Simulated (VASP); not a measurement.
# Cd3S5 (I4/mmm) in VASP: single point with PBE

Aim: the single point of Cd3S5 with PBE.

Everything below comes from runs of VASP 6.6.1. Logs are shortened: lines on timing, memory, paths and dates and some standing lists are left out, and cuts for length are marked.

## Step 1: The cell of the first run

The structure is tetragonal, space group I4/mmm (No. 139). Conventional cell: a = 3.662 Å, b = 3.662 Å, c = 24.755 Å, α = 90.00°, β = 90.00°, γ = 90.00°. Cd (site symmetry 4/mmm) has 6 S at 2.59 to 2.76 Å within 3.4 Å. Within 3.5 Å of Cd (site symmetry 4mm) lie 6 S at 2.64 to 3.25 Å. Within 3.8 Å of S (site symmetry 4mm) lie 5 Cd at 2.64 to 2.76 Å and 9 S at 3.60 to 3.79 Å. Within 3.4 Å of S (site symmetry 4mm) lie 4 S at 2.61 Å and 1 Cd at 2.77 Å. S (site symmetry 4/mmm) has 6 Cd at 2.59 to 3.25 Å within 3.4 Å.

## Step 2: Single point, PBE

INCAR reads:

```
SYSTEM = Cd3S5
  PREC = Accurate
  ENCUT = 520
  EDIFF = 1E-7
  ISMEAR = 0
  SIGMA = 0.2
  LREAL = .False.
  LASPH = .True.
  NELM = 60
  ALGO = Normal
  ISIF = 2
  LWAVE = .False.
  LCHARG = .True.
  GGA = PE
  LELF = .True.
  LVHAR = .True.
  NBANDS = 43
```

KPOINTS reads:

```
Automatic mesh
0
Gamma
  5 5 5
  0 0 0
```

POSCAR reads:

```
Cd3S5
1.0
   -1.8308927398      1.8308927398     12.3775373728
    1.8308927398     -1.8308927398     12.3775373728
    1.8308927398      1.8308927398    -12.3775373728
Cd S
3 5
Direct
    0.0000000000      0.0000000000      0.0000000000
    0.6313443050      0.6313443050      0.0000000000
    0.3686556950      0.3686556950      0.0000000000
    0.8884377808      0.8884377808      0.0000000000
    0.7432099653      0.7432099653      0.0000000000
    0.1115622192      0.1115622192      0.0000000000
    0.2567900347      0.2567900347      0.0000000000
    0.5000000000      0.5000000000      0.0000000000
```

Potentials or basis: VASP PAW PBE potentials, release 64 (Cd, S).

Command:

```console
$ cat potpaw_PBE.64/Cd/POTCAR potpaw_PBE.64/S/POTCAR > POTCAR
$ mpirun -np 1 vasp_std > vasp.out
```

OUTCAR:

```text
SYSTEM = Cd3S5
   PREC = Accurate
   ENCUT = 520
   EDIFF = 1E-7
   ISMEAR = 0
   LREAL = .False.
   LASPH = .True.
   NELM = 60
   ISIF = 2
   GGA = PE

 ion  position               nearest neighbor table
   1  0.000  0.000  0.000-   8 2.59   8 2.59   8 2.59   8 2.59   6 2.76   4 2.76
   2  0.631  0.631  0.000-   6 2.64   6 2.64   6 2.64   6 2.64   5 2.77   8 3.25
   3  0.369  0.369  0.000-   4 2.64   4 2.64   4 2.64   4 2.64   7 2.77   8 3.25
   4  0.888  0.888  0.000-   3 2.64   3 2.64   3 2.64   3 2.64   1 2.76
   5  0.743  0.743  0.000-   7 2.61   7 2.61   7 2.61   7 2.61   2 2.77
   6  0.112  0.112  0.000-   2 2.64   2 2.64   2 2.64   2 2.64   1 2.76
   7  0.257  0.257  0.000-   5 2.61   5 2.61   5 2.61   5 2.61   3 2.77
   8  0.500  0.500  0.000-   1 2.59   1 2.59   1 2.59   1 2.59   3 3.25   2 3.25

  LATTYP: Found a body centered tetragonal cell.
 ALAT       =     3.6617854796
 C/A-ratio  =     6.7603836663

  Lattice vectors:

 A1 = (  -1.8308927398,   1.8308927398,  12.3775373728)
 A2 = (   1.8308927398,  -1.8308927398,  12.3775373728)
 A3 = (   1.8308927398,   1.8308927398, -12.3775373728)

Analysis of symmetry for initial positions (statically):
=====================================================================
 Subroutine PRICEL returns:
 Original cell was already a primitive cell.

 Routine SETGRP: Setting up the symmetry group for a
 body centered tetragonal supercell.

 Subroutine GETGRP returns: Found 16 space group operations
 (whereof 16 operations were pure point group operations)
 out of a pool of 16 trial point group operations.

The static configuration has the point symmetry D_4h.

Analysis of symmetry for dynamics (positions and initial velocities):
=====================================================================
 Subroutine PRICEL returns:
 Original cell was already a primitive cell.

 Routine SETGRP: Setting up the symmetry group for a
 body centered tetragonal supercell.

 Subroutine GETGRP returns: Found 16 space group operations
 (whereof 16 operations were pure point group operations)
 out of a pool of 16 trial point group operations.

The dynamic configuration has the point symmetry D_4h.

 Subroutine INISYM returns: Found 16 space group operations
 (whereof 16 operations are pure point group operations),
 and found     1 'primitive' translations

[... 104 lines left out ...]
   NFREE  =      0    steps in history (QN), initial steepest desc. (CG)
   ISIF   =      2    stress and relaxation
   ISYM   =      2    0-nonsym 1-usesym 2-fastsym
   POTIM  = 0.5000    time-step for ionic-motion
   TEBEG  =    0.0;   TEEND  =   0.0 temperature during run
   PSTRESS=    0.0 pullay stress
   NELECT =      66.0000    total number of electrons
   NUPDOWN=      -1.0000    fix difference up-down
   EMIN   =  10.00;   EMAX   =-10.00  energy-range for DOS
   EFERMI =   0.00;   METHOD = LEGACY
   ISMEAR =     0;   SIGMA  =   0.20  broadening in eV -4-tet -1-fermi 0-gaus
   EFERMI_NEDOS =   21; number of points for ismear=-14 and -15
   IALGO  =     38    algorithm
   IMIX   =      4    mixing-type and parameters
     AMIX     =   0.40;   BMIX     =  1.00
     AMIX_MAG =   1.60;   BMIX_MAG =  1.00
  volume/ion in A,a.u.               =      20.75       140.00
  Fermi-wavevector in a.u.,A,eV,Ry     =   1.203879  2.275001 19.719255  1.449324
  Thomas-Fermi vector in A             =   2.339620
   LORBIT       =      0    0 simple, 1 ext, 2 COOP (PROOUT), +10 PAW based schemes
   GGA     = PE    functional components
   LHFCALC =     F    Hartree Fock is set to
   AEXX    =    0.0000 exact exchange contribution
   IVDW    =     0    specifies the selected vdW correction
   LEPSILON=     F    determine dielectric tensor
   LRPA    =     F    only Hartree local field effects (RPA)
 non-spin polarized calculation
 Gauss-broadening in eV      SIGMA  =   0.20
  energy-cutoff  :      520.00
  volume of cell :      165.97
 maximum number of plane-waves:      4502
 NGX is ok and might be reduce to    96

 number of electron      66.0000002 magnetization

 Free energy of the ion-electron system (eV)
  ---------------------------------------------------
  ext. energy  EPLUGINS =         0.00000000
  ---------------------------------------------------
  free energy    TOTEN  =       -24.18836459 eV

  energy without entropy =      -24.12626098  energy(sigma->0) =      -24.15731278

 E-fermi :   3.1369     XC(G=0): -10.1169

 val. band max:        3.0620988709   @ k =  -0.4000  -0.4000   0.2000
 cond. band min:       3.1890077904   @ k =  -0.2000   0.4000   0.2000
 fundamental gap:      0.1269089195
 Fermi energy:         3.1368977102

 k-point     1 :       0.0000    0.0000    0.0000
  band No.  band energies     occupation
      1     -11.6426      2.00000
      2      -9.7738      2.00000
      3      -9.4437      2.00000
      4      -9.1167      2.00000
      5      -6.5308      2.00000
      6      -4.8379      2.00000
[... 817 lines left out ...]
     42      10.3216      0.00000
     43      10.4830      0.00000

------------------------ aborting loop because EDIFF is reached ----------------------------------------

  FORCE on cell =-STRESS in cart. coord.  units (eV):
  Direction    XX          YY          ZZ          XY          YZ          ZX
  --------------------------------------------------------------------------------------
  -------------------------------------------------------------------------------------
  Total        0.6845856      0.6845856      0.2608886      0.0000000      0.0000000      0.0000000
  in kB        6.6087343      6.6087343      2.5185211      0.0000000      0.0000000      0.0000000
  external PRESSURE =       5.2453299 kB  Pullay stress =       0.0000000 kB

 VOLUME and BASIS-vectors are now :
 -----------------------------------------------------------------------------
  energy-cutoff  :      520.00
  volume of cell :      165.97
      direct lattice vectors                 reciprocal lattice vectors
    -1.830892740  1.830892740 12.377537373     0.000000000  0.273090820  0.040395758
     1.830892740 -1.830892740 12.377537373     0.273090820  0.000000000  0.040395758
     1.830892740  1.830892740-12.377537373     0.273090820  0.273090820  0.000000000

 POSITION                                       TOTAL-FORCE (eV/Angst)
 -----------------------------------------------------------------------------------
      0.00000      0.00000      0.00000         0.000000      0.000000      0.000000
      0.00000      0.00000     15.62898         0.000000      0.000000      0.031657
      0.00000      0.00000      9.12610        -0.000000     -0.000000     -0.031657
      0.00000      0.00000     21.99334         0.000000      0.000000     -0.046680
      0.00000      0.00000     18.39822        -0.000000     -0.000000      0.040166
      0.00000      0.00000      2.76173        -0.000000     -0.000000      0.046680
      0.00000      0.00000      6.35686         0.000000      0.000000     -0.040166
      0.00000      0.00000     12.37754         0.000000      0.000000     -0.000000
 -----------------------------------------------------------------------------------
    total drift:                                0.000000      0.000000      0.000000

  FREE ENERGIE OF THE ION-ELECTRON SYSTEM (eV)
  ---------------------------------------------------
  free  energy   TOTEN  =       -24.1883645868 eV

  energy  without entropy=      -24.1262609801  energy(sigma->0) =      -24.15731278
```

OSZICAR:

```text
N       E                     dE             d eps       ncg     rms          rms(c)
DAV:   1     0.473053129518E+03    0.47305E+03   -0.32160E+04  1548   0.143E+03
DAV:   2     0.758033043853E+01   -0.46547E+03   -0.44544E+03  1733   0.343E+02
DAV:   3    -0.254371235247E+02   -0.33017E+02   -0.32352E+02  1882   0.894E+01
DAV:   4    -0.259407360951E+02   -0.50361E+00   -0.50198E+00  1744   0.110E+01
DAV:   5    -0.259493906195E+02   -0.86545E-02   -0.86490E-02  1857   0.142E+00    0.165E+01
DAV:   6    -0.243146999947E+02    0.16347E+01   -0.50597E+00  2020   0.152E+01    0.127E+01
DAV:   7    -0.242662758957E+02    0.48424E-01   -0.13677E+00  1740   0.612E+00    0.674E+00
DAV:   8    -0.242055750931E+02    0.60701E-01   -0.42035E-01  1744   0.348E+00    0.107E+00
DAV:   9    -0.241890250837E+02    0.16550E-01   -0.52259E-02  1797   0.152E+00    0.532E-01
DAV:  10    -0.241880315710E+02    0.99351E-03   -0.13758E-02  1670   0.646E-01    0.265E-01
DAV:  11    -0.241882452720E+02   -0.21370E-03   -0.18469E-03  1742   0.222E-01    0.147E-01
DAV:  12    -0.241883134605E+02   -0.68189E-04   -0.13946E-04  1885   0.758E-02    0.859E-02
DAV:  13    -0.241883660435E+02   -0.52583E-04   -0.10473E-04  1751   0.713E-02    0.310E-02
DAV:  14    -0.241883645650E+02    0.14785E-05   -0.36482E-05  1644   0.350E-02    0.934E-03
DAV:  15    -0.241883645554E+02    0.96043E-08   -0.32577E-06  1784   0.803E-03    0.763E-03
DAV:  16    -0.241883645868E+02   -0.31451E-07   -0.23824E-07  1402   0.311E-03
   1 F= -.24188365E+02 E0= -.24157313E+02  d E =-.621036E-01
```

stdout:

```text
POSCAR found type information on POSCAR CdS
 POSCAR found :  2 types and       8 ions
 scaLAPACK will be used
 LDA part: xc-table for (Slater+PW92), standard interpolation
 POSCAR, INCAR and KPOINTS ok, starting setup
 FFT: planning ... GRIDC
 FFT: planning ... GRID_SOFT
 FFT: planning ... GRID
 WAVECAR not read
 entering main loop
```

It took 44 min on 1 thread of Intel Xeon 6975P-C (Granite Rapids), shared host; peak memory 1.5 GiB.

Results:

- Free energy: -24.1884 eV
- Pressure: 0.5 GPa
- Largest force: 0.047 eV/Å
- Band gap on the k mesh: zero (bands 33 and 34 overlap by 0.33 eV)

Forces in eV/Å, atoms in the order of the input:
```
Cd   0.000  0.000  0.000
Cd   0.000  0.000  0.032
Cd   0.000  0.000 -0.032
S    0.000  0.000 -0.047
S    0.000  0.000  0.040
S    0.000  0.000  0.047
S    0.000  0.000 -0.040
S    0.000  0.000  0.000
```

Stress tensor (GPa, compression positive):
```
0.66 0.00 0.00
0.00 0.66 0.00
0.00 0.00 0.25
```

Levels at points of the mesh, in eV from the Fermi level:
```
           k point  band 31  band 32  band 33  band 34  band 35  band 36
(0.00, 0.00, 0.00)    -1.00    -0.72    -0.53     1.83     2.18     2.36
```

Caveat: semilocal functionals underestimate gaps, and a narrow one can read as zero.

The gap in the log of VASP goes by the Fermi energy; the results here count the filled bands.